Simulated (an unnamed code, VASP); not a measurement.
In: VASP beside the unnamed code

File INCAR:

```
SYSTEM = In
PREC = Accurate
ENCUT = 520
EDIFF = 1E-7
ISMEAR = -1
SIGMA = 0.1
LREAL = .False.
LASPH = .True.
NELM = 100
ALGO = Normal
ISIF = 2
LWAVE = .False.
LCHARG = .False.
GGA = B5
ALDAX = 1.0
AGGAX = 1.0
AGGAC = 1.0
ALDAC = 0.0
NBANDS = 26
```

KPOINTS

```
Automatic mesh
0
Gamma
  8 8 10
  0 0 0
```

The input POSCAR:

```
In
1.0
    5.7315488244      0.0000000000      0.0000000000
   -2.8657744122      4.9636668849      0.0000000000
    0.0000000000      0.0000000000      3.5859881424
In
3
Direct
    0.0000000000      0.0000000000      0.0000000000
    0.3333333333      0.6666666667      0.5000000000
    0.6666666667      0.3333333333      0.5000000000
```

Input for the unnamed code:

```yaml
crystal:
  lattice:
    - [5.7315488244, 0.0, 0.0]
    - [-2.8657744122, 4.9636668849, 0.0]
    - [0.0, 0.0, 3.5859881424]
  atoms:
    - { symbol: In, position: [0.0, 0.0, 0.0] }
    - { symbol: In, position: [0.3333333333, 0.6666666667, 0.5] }
    - { symbol: In, position: [0.6666666667, 0.3333333333, 0.5] }
hamiltonian:
  xc: blyp
  pseudopotentials:
    kind: paw
    paw:
      In: "pseudopotentials/In.paw"
basis:
  ecutwfc: 420
  fft_grid_basis: typed
kpoints:
  mp_grid: { grid: [8, 8, 10], shift: [0, 0, 0] }
magnetization:
  spin_polarized: false
scf:
  occupations: { method: fermi_dirac, width: 0.1 }
  lower_state_search: "off"
output:
  stress: true
```

Alike in both runs: task single point; functional BLYP; k mesh 8 × 8 × 10; occupations fermi-dirac, width 0.1 eV; no spin polarisation.

|  | VASP | unnamed code |
| --- | --- | --- |
| version | VASP 6.6.1 | unnamed code |
| potentials or method | VASP PAW PBE potentials, release 64 (In_d) | plane waves (420 eV) with PAW, scalar-relativistic |
| plane-wave cutoff (eV) | 520 | 420 |
| valence electrons in the cell | 39 | 39 |

```tsv
	VASP	unnamed code	unnamed code less VASP
pressure (GPa)	-1.2	-1.2	+0.04
traceless stress, the component that is largest in VASP (GPa)	-0.09	-0.10	-0.005
```

VASP's potentials were made for PBE, not for BLYP.

Time and hardware:

- unnamed code: 3.7 s of wall time on 2 threads of an Arm Neoverse V2.

Each run was timed once on a shared host, so it is rough. A run may also have computed things that aren't shown. The unnamed code was a development build.
